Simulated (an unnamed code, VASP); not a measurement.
**ZnAs2C in VASP and in the unnamed code**

The input POSCAR:

```
ZnAs2C
1.0
    3.5922618382      0.0000000000      0.0000000000
   -1.7961309191      3.1109900089      0.0000000000
    0.0000000000      0.0000000000      6.1809852924
Zn C As
1 1 2
Direct
    0.3333333333      0.6666666667      0.0066982408
    0.6666666667      0.3333333333      0.5142215092
    0.3333333333      0.6666666667      0.3980888488
    0.6666666667      0.3333333333      0.8309914013
```

INCAR.step1

```
ALGO     = Normal         # electronic algorithm
EDIFF    = 1E-5           # SCF threshold, eV
ENCUT    = 520            # plane-wave cutoff, eV
GGA      = PE             # functional
GGA_COMPAT= F            
ISIF     = 2              # what is computed and relaxed
ISMEAR   = -1             # smearing method
LASPH    = T              # aspherical terms in the spheres
LCHARG   = F              # write CHGCAR
LREAL    = F              # projectors in reciprocal space
LWAVE    = T              # write WAVECAR
NBANDS   = 21             # bands
NELM     = 120            # most SCF steps
PREC     = Accurate       # precision mode
SIGMA    = 0.02           # smearing width, eV
```

Contents of INCAR.step2:

```
AEXX     = 0.4            # exact-exchange fraction
ALGO     = Normal         # electronic algorithm
EDIFF    = 1E-6           # SCF threshold, eV
ENCUT    = 520            # plane-wave cutoff, eV
GGA      = PE             # functional
GGA_COMPAT= F            
ISIF     = 2              # what is computed and relaxed
ISMEAR   = -1             # smearing method
ISTART   = 1            
LASPH    = T              # aspherical terms in the spheres
LCHARG   = F              # write CHGCAR
LHFCALC  = T              # exact exchange
LREAL    = F              # projectors in reciprocal space
LWAVE    = F              # write WAVECAR
NBANDS   = 21             # bands
NELM     = 120            # most SCF steps
PREC     = Accurate       # precision mode
PRECFOCK = Normal       
SIGMA    = 0.02           # smearing width, eV
```

KPOINTS

```
k-points
0
Gamma
  6 6 2
```

Input for the unnamed code:

```yaml
crystal:
  lattice:
    - [3.5922618382, 0.0, 0.0]
    - [-1.7961309191, 3.1109900089, 0.0]
    - [0.0, 0.0, 6.1809852924]
  atoms:
    - { symbol: Zn, position: [0.3333333333, 0.6666666667, 0.0066982408] }
    - { symbol: C, position: [0.6666666667, 0.3333333333, 0.5142215092] }
    - { symbol: As, position: [0.3333333333, 0.6666666667, 0.3980888488] }
    - { symbol: As, position: [0.6666666667, 0.3333333333, 0.8309914013] }
kpoints:
  mp_grid: { grid: [6, 6, 2] }
hamiltonian:
  xc: { exchange: pbe, correlation: pbe, exx: { coeff: 0.4 } }
scf:
  occupations: { method: fermi_dirac, width: 0.02 }
  n_extra_bands: 5
output:
  forces: true
  stress: true
  eigenvalues: true
```

Alike in both runs: task single point; functional PBE-based global hybrid with a share of 0.4 of exact exchange; k mesh 6 × 6 × 2; occupations fermi-dirac, width 0.02 eV; no spin polarisation.

```csv
,VASP,unnamed code
version,VASP 6.6.1,unnamed code
potentials or method,"VASP PAW PBE potentials, release 64 (Zn, C, As)",plane waves
plane-wave cutoff (eV),520,420
valence electrons in the cell,26,46
```

|  | VASP | unnamed code | unnamed code less VASP |
| --- | --- | --- | --- |
| pressure (GPa) | -2.8 | -2.3 | +0.46 |
| traceless stress, the component that is largest in VASP (GPa) | 2.18 | 2.08 | -0.103 |
| rms of the force components (eV/Å) | 0.110 | 0.115 | +0.0047 |

VASP's potentials were made for PBE, not for PBE-based global hybrid. Atom by atom the forces differ by 0.006 eV/Å (rms over components). With one functional, cell and mesh, what is left measures potentials, basis and numerics. VASP's potentials hold 26 valence electrons a cell and the unnamed code's 46, so a difference there can come from the potentials and not from the codes. The unnamed code's warnings: filled band counts differ across k points, stress exchange threshold loose, stress scf threshold loose.

The k mesh is coarse, so the values compare programs but aren't converged.

How long it took:

|  | VASP | unnamed code |
| --- | --- | --- |
| wall time | not given | 52 s |
| run on | 1 core | 4 threads |
| processor | Intel Xeon Platinum 8488C (Sapphire Rapids) | Arm Neoverse N1 |
| launch command | `mpirun -np 1 vasp_std > vasp.out` | `dft run input.yaml --threads 4 --pin off --max-ram 3686MiB --backend cpu --events-out ev --progress --plain --runs-dir out` |

Each run was timed once on a shared host, so it is rough. A run may also have computed things that aren't shown. The unnamed code was a development build. These times show the scale of the cost.
